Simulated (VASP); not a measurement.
Runs of VASP 6.6.1 on InSe2. The typed cell holds 6 atoms: a = 3.928 Å, b = 3.861 Å, c = 9.694 Å, α = 89.60°, β = 88.79°, γ = 91.52°. 

```tsv
k mesh	gap on the mesh (eV)	pressure (GPa)	largest force (eV/Å)
1 × 1 × 1	-	16.1	3.19
8 × 8 × 4	none	0.0	0.71
2 × 2 × 1	none	(a)	0.73
6 × 6 × 2	none	0.0	0.70
4 × 4 × 1	none	0.0	0.70
4 × 4 × 2	none	0.5	0.64
```

Alike in all rows: task single point; level PBE; potentials or basis VASP PAW PBE potentials, release 64 (In_d, Se); no spin polarisation; cell as given; cutoff (eV) 520; smearing gaussian 0.1 eV.

Q: Fill in the values left out.

A: (a) 2.2.

Caveats: some runs use coarse meshes; spin-orbit coupling is left out, which moves the levels of the heavy elements; forces of over 1 eV/Å act on the atoms, so gaps and moduli don't describe the material at rest (at least some runs).

A k mesh can miss the band edges, and the runs leave out spin-orbit coupling on In, Se.

A gap of «none» marks levels without a gap at the run's occupations.

Time and hardware: 6 timed runs behind this (PBE single point; inputs of 6 atoms) took 9.4 s to 4.9 min of wall time each (median 39 s), on one MPI rank of Intel Xeon 6975P-C (Granite Rapids). Launch command of the longest: `mpirun -np 1 vasp_std > vasp.out`. The hosts were shared with other jobs.
